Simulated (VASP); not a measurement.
A run of VASP 6.6.1 is set up as follows.

Contents of INCAR:

```
ALGO     = Normal         # electronic algorithm
EDIFF    = 1E-6           # SCF threshold, eV
ENCUT    = 1000           # plane-wave cutoff, eV
GGA      = PE             # functional
GGA_COMPAT= False        
ISIF     = 2              # what is computed and relaxed
ISMEAR   = 0              # smearing method
LASPH    = True           # aspherical terms in the spheres
LCHARG   = False          # write CHGCAR
LMAXMIX  = 6              # l up to which the mixer works
LREAL    = False          # projectors in reciprocal space
LWAVE    = False          # write WAVECAR
NBANDS   = 61             # bands
NELM     = 200            # most SCF steps
PREC     = Accurate       # precision mode
SIGMA    = 0.1            # smearing width, eV
```

File KPOINTS:

```
k-points
0
Gamma
  3 3 3
```

The input POSCAR:

```
LaWO4
1.0
    0.0005830000      5.5662100000      0.0002200000
    5.5688450000      0.0005830000     -0.0010490000
    2.7858720000      2.7831540000     -6.1477960000
W La O
2 2 8
Direct
    0.3772635181      0.1270860289      0.7478723570
    0.6295923638      0.8777393818      0.2477606221
    0.8699213951      0.6276461432      0.7420293357
    0.1236010956      0.3857867963      0.2540974850
    0.2215207119      0.3629872975      0.5733184642
    0.8283284125      0.2276059721      0.0965018152
    0.7024798798      0.0308129318      0.5833365686
    0.5476983261      0.7105584938      0.1110124861
    0.7570651872      0.6203687518      0.4270419493
    0.1324238774      0.8226916469      0.9187904299
    0.2874352557      0.9479237009      0.4083508730
    0.4033664163      0.3091927327      0.9061343931
```

Potentials or basis: VASP PAW PBE potentials, release 64 (W_sv, La, O_h).

The run is started by

```bash
$ cat potpaw_PBE.64/W_sv/POTCAR potpaw_PBE.64/La/POTCAR potpaw_PBE.64/O_h/POTCAR > POTCAR
$ mpirun -np 1 vasp_std > vasp.out
```

Question: Predict the band gap on the k mesh.

Answer: Zero (bands 49 and 50 overlap by 0.12 eV).

Question: Estimate the largest force.

Answer: 3.748 eV/Å.

Stress tensor (GPa, compression positive):
```
-6.42  3.39 -1.54
 3.39 -8.86 -1.47
-1.54 -1.47 -9.76
```

Caveat: the k points lie up to 0.41 Å⁻¹ apart; spin-orbit coupling is left out, which moves the levels of the heavy elements; forces of over 1 eV/Å act on the atoms, so gaps and moduli don't describe the material at rest.

Time and hardware: the PBE single point behind this (12 atoms in its input) needed 17 min of wall time on one MPI rank of Intel Xeon Platinum 8488C (Sapphire Rapids). The host was shared with other jobs.
